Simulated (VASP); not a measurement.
# CmCoGe: single point with PBEsol

CmCoGe:

```
Cm Co Ge
1.0
     4.07930    0.00000    0.00000
    -2.03965    3.53278    0.00000
     0.00000    0.00000    3.76109
Cm Co Ge
1 1 1
Direct
  0.00000 0.00000 0.00000
  0.66667 0.33333 0.50000
  0.33333 0.66667 0.50000
```

```yaml
Program: VASP 6.6.1
Task: single point
Functional: PBEsol
Potentials_or_basis: VASP PAW PBE potentials, release 64 (Cm, Co, Ge_d)
Cutoff: 520 eV
k_mesh: 10 × 10 × 8
Occupations: gaussian, width 0.05 eV
Spin: collinear spin
Starting_moments: "[7.23, -0.19, 0.0] μB"
Dipole_correction: no
Further_INCAR_settings: ALGO = Normal; EDIFF = 1e-07; NBANDS = 32
```

```yaml
Pressure: -7.8 GPa
Net_moment: -0.24 μB per cell
Site_moments: Cm -0.12; Co -0.12; Ge -0.00 μB
Valence_electrons_inside_the_program's_atomic_spheres: Cm 16.30; Co 8.31; Ge 12.52
```

Stress tensor (GPa, compression positive):
```
-7.31  0.00  0.00
 0.00 -7.31  0.00
 0.00  0.00 -8.77
```

Levels at points of the mesh, in eV from the Fermi level:
Spin up:
```tsv
k point	band 17	band 18	band 19	band 20	band 21	band 22	band 23	band 24
(0.00, 0.00, 0.00)	-0.35	-0.13	0.14	0.14	0.16	0.16	0.81	0.81
(0.50, 0.00, 0.00)	-0.65	-0.34	-0.30	-0.28	-0.05	0.35	0.57	1.08
(0.00, 0.00, 0.50)	-0.68	-0.51	-0.51	-0.34	0.44	0.58	0.58	2.79
(0.50, 0.00, 0.50)	-0.59	-0.56	-0.37	-0.07	0.09	0.22	0.30	0.31
```
Spin down:
| k point | band 17 | band 18 | band 19 | band 20 | band 21 | band 22 | band 23 | band 24 | band 25 | band 26 |
| --- | --- | --- | --- | --- | --- | --- | --- | --- | --- | --- |
| (0.00, 0.00, 0.00) | -0.53 | -0.53 | -0.32 | 0.32 | 0.32 | 0.66 | 0.66 | 0.67 | 1.33 | 2.21 |
| (0.50, 0.00, 0.00) | -1.04 | -0.47 | -0.25 | -0.08 | 0.17 | 0.31 | 0.43 | 1.02 | 1.19 | 1.37 |
| (0.00, 0.00, 0.50) | -0.36 | -0.36 | -0.33 | -0.33 | -0.05 | -0.04 | 0.68 | 2.70 | 2.70 | 3.42 |
| (0.50, 0.00, 0.50) | -0.75 | -0.65 | -0.43 | -0.39 | -0.21 | 0.14 | 0.39 | 0.41 | 0.53 | 0.95 |

Run time: 18 min on 1 thread of AMD EPYC 7R13 Processor (Zen 3) (shared host), peak memory 0.33 GiB.

Caveat: the magnetic or orbital state may not be the lowest; the cell stands under tension; the PAW data sets were made with another functional, which shifts forces and pressure a little; spin-orbit coupling is left out, which moves the levels of the heavy elements.
